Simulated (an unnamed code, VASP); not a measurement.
## Ir: VASP beside the unnamed code

```
Ir
1.0
     0.00000    1.96769    1.91970
     1.96769    0.00000    1.91970
     1.96769    1.96769    0.00000
Ir
1
Direct
  0.00000 0.00000 0.00000
```

Change from the starting cell: strain +0.025 along x and y, +0.000 along z, atoms carried along.

Alike in both runs: task single point; functional r2SCAN; k mesh 22 × 22 × 22; occupations gaussian, width 0.15 eV; no spin polarisation.

|  | VASP | unnamed code |
| --- | --- | --- |
| version | VASP 6.6.1 | unnamed code |
| potentials or method | VASP PAW PBE potentials, release 64 (Ir) | scalar-relativistic, plane waves, PAW |
| plane-wave cutoff (eV) | 520 | 500 |
| valence electrons in the cell | 9 | 17 |

|  | VASP | unnamed code | unnamed code less VASP |
| --- | --- | --- | --- |
| gap on the k mesh at the Fermi level (eV) | none | none | - |
| pressure (GPa) | -13.1 | -15.1 | -1.96 |
| traceless stress, the component that is largest in VASP (GPa) | 5.37 | 5.37 | +0.001 |

VASP's potentials were made for PBE, not for r2SCAN. A gap of «none» marks a metal or a gap that the smearing closes. With one functional, cell and mesh, what is left measures potentials, basis and numerics. VASP's potentials hold 9 valence electrons a cell and the unnamed code's 17, so a difference there can come from the potentials and not from the codes.

Spin-orbit coupling is off throughout.

Time and hardware:

- unnamed code: 14 s of wall time on 1 thread of an AMD EPYC 7R43 (Zen 3), started by `dft run input.yaml --threads 1 --pin off --max-ram 2560MiB --backend cpu --events-out ev --progress --plain --runs-dir out`.

Each run was timed once on a shared host, so it is rough. A run may also have computed things that aren't shown. The unnamed code was a development build.
